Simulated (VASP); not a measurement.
## InGaN2: relaxation of cell and atoms with PBE

The system is InGaN2.

```xyz
8
Lattice="-2.4068 2.4068 4.7305 2.4068 -2.4068 4.7305 2.4068 2.4068 -4.7305" Properties=species:S:1:pos:R:3 pbc="T T T"
In    0.0000    0.0000    4.7305
In    2.4068    0.0000    2.3653
Ga    0.0000    0.0000    0.0000
Ga    0.0000    2.4068    2.3653
N     1.0332    3.6103    1.1826
N     1.3736   -1.2034    5.9132
N     1.2034    1.3736    3.5479
N     1.2034    1.0332   -1.1826
```

```
Program                : VASP 6.6.1
Task                   : relaxation of cell and atoms
Functional             : PBE
Potentials or basis    : VASP PAW PBE potentials, release 64 (In_d, Ga_d, N)
Cutoff                 : 600 eV
k mesh                 : 10 × 10 × 10
Occupations            : gaussian, width 0.02 eV
Spin                   : no spin polarisation
Dipole correction      : no
Further INCAR settings : ALGO = Normal; EDIFF = 1e-06; IBRION = 2; EDIFFG = -0.01; NSW = 100; ISIF = 3
```

```
Relaxed volume                        : 13.76 Å³/atom
Relaxed cell                          : a = 5.836 Å, b = 5.836 Å, c = 5.836 Å, α = 131.22°, β = 131.22°, γ = 71.46°
Space group after relaxing (to 0.1 Å) : I-42d (No. 122)
Energy gained by relaxing             : 0.1 meV/atom
Ionic steps                           : 5
Pressure after relaxing               : 0.1 GPa
Largest force after relaxing          : 0.005 eV/Å
Band gap on the k mesh                : 0.31 eV
```

Forces on the atoms (eV/Å):
```
In   0.000  0.000  0.000
In   0.000  0.000  0.000
Ga   0.000  0.000  0.000
Ga   0.000  0.000  0.000
N   -0.005  0.000  0.000
N    0.005  0.000  0.000
N    0.000  0.005  0.000
N    0.000 -0.005  0.000
```

Step by step:
```
step  energy change (eV)  largest force (eV/Å)  pressure (GPa)  volume (Å³)
   1              0.0000                0.0270            0.61       109.61
   2             -0.0004                0.0009           -0.53       110.44
   3             -0.0009                0.0117           -0.03       110.09
   4             -0.0009                0.0123            0.03       110.07
   5             -0.0009                0.0052            0.05       110.07
```

Final structure:
```
In Ga N
1.0
    -2.40996    2.40996    4.73784
     2.40996   -2.40996    4.73784
     2.40996    2.40996   -4.73784
In Ga N
2 2 4
Direct
  0.50000 0.50000 0.00000
  0.25000 0.75000 0.50000
  0.00000 0.00000 0.00000
  0.75000 0.25000 0.50000
  0.87500 0.33940 0.96440
  0.37500 0.91060 0.03560
  0.66060 0.62500 0.53560
  0.08940 0.12500 0.46440
```

Levels at points of the mesh, in eV from the valence-band top:
| k point | band 32 | band 33 | band 34 | band 35 | band 36 | band 37 | band 38 | band 39 | band 40 | band 41 |
| --- | --- | --- | --- | --- | --- | --- | --- | --- | --- | --- |
| (0.00, 0.00, 0.00) | -2.20 | -2.20 | -0.04 | -0.04 | 0.00 | 0.31 | 3.00 | 5.63 | 5.71 | 5.71 |
| (0.50, 0.00, 0.00) | -2.10 | -1.55 | -1.52 | -0.93 | -0.81 | 3.80 | 3.96 | 5.68 | 5.82 | 6.42 |
| (0.50, 0.50, 0.00) | -1.11 | -0.82 | -0.82 | -0.71 | -0.71 | 3.46 | 3.46 | 5.05 | 5.05 | 6.57 |
| (0.50, 0.50, 0.50) | -2.20 | -1.40 | -1.40 | -1.13 | -1.13 | 3.29 | 3.29 | 3.35 | 3.35 | 6.40 |

Wall time 9.4 min on 2 MPI ranks on Intel(R) Xeon(R) 6975P-C (Granite Rapids), on a shared host, peak memory 0.67 GiB a rank.

Caveat: semilocal functionals underestimate gaps, and a narrow one can read as zero; spin-orbit coupling is left out, which moves the levels of the heavy elements.
